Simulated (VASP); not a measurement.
Input of a VASP 6.6.1 run:

INCAR

```
  PREC = Accurate
  ENCUT = 600
  EDIFF = 1E-6
  ISMEAR = 0
  SIGMA = 0.05
  LREAL = F
  LASPH = T
  NELM = 80
  ALGO = Normal
  ISIF = 4
  LWAVE = F
  LCHARG = F
  GGA = CA
  IBRION = 2
  NSW = 60
  EDIFFG = -0.01
```

KPOINTS

```
Automatic mesh
0
Gamma
  6 6 8
```

POSCAR

```
PbO2
1.0
    4.9049058530      0.0000000000      0.0000000000
    0.0000000000      4.9049058530      0.0000000000
    0.0000000000      0.0000000000      3.3655406912
Pb O
2 4
Direct
    0.0000000000      0.0000000000      0.0000000000
    0.5000000000      0.5000000000      0.5000000000
    0.3075286930      0.3075286930      0.0000000000
    0.8075286930      0.1924713070      0.5000000000
    0.1924713070      0.8075286930      0.5000000000
    0.6924713070      0.6924713070      0.0000000000
```

Potentials or basis: VASP PAW LDA potentials, release 64 (Pb_d, O).

Launch:

```bash
$ cat potpaw_LDA.64/Pb_d/POTCAR potpaw_LDA.64/O/POTCAR > POTCAR
$ mpirun -np 1 vasp_std > vasp.out
```

Question: Estimate the band gap on the k mesh.

Answer: 0.11 eV (least direct gap 0.27 eV).

Final structure:
```yaml
crystal:
  lattice:
    - [4.88795, 0.00000, 0.00000]
    - [0.00000, 4.88795, 0.00000]
    - [0.00000, 0.00000, 3.38893]
  atoms:
    - { symbol: Pb, position: [0.00000, 0.00000, 0.00000] }
    - { symbol: Pb, position: [0.50000, 0.50000, 0.50000] }
    - { symbol: O, position: [0.30716, 0.30716, 0.00000] }
    - { symbol: O, position: [0.80716, 0.19284, 0.50000] }
    - { symbol: O, position: [0.19284, 0.80716, 0.50000] }
    - { symbol: O, position: [0.69284, 0.69284, 0.00000] }
```

Caveat: spin-orbit coupling is left out, which moves the levels of the heavy elements. A k mesh can miss the band edges.

Run time: the LDA cell relaxation behind this (6 atoms in its input) needed 2.8 min of wall time on one MPI rank of Intel Xeon 6975P-C (Granite Rapids). The host was shared with other jobs.
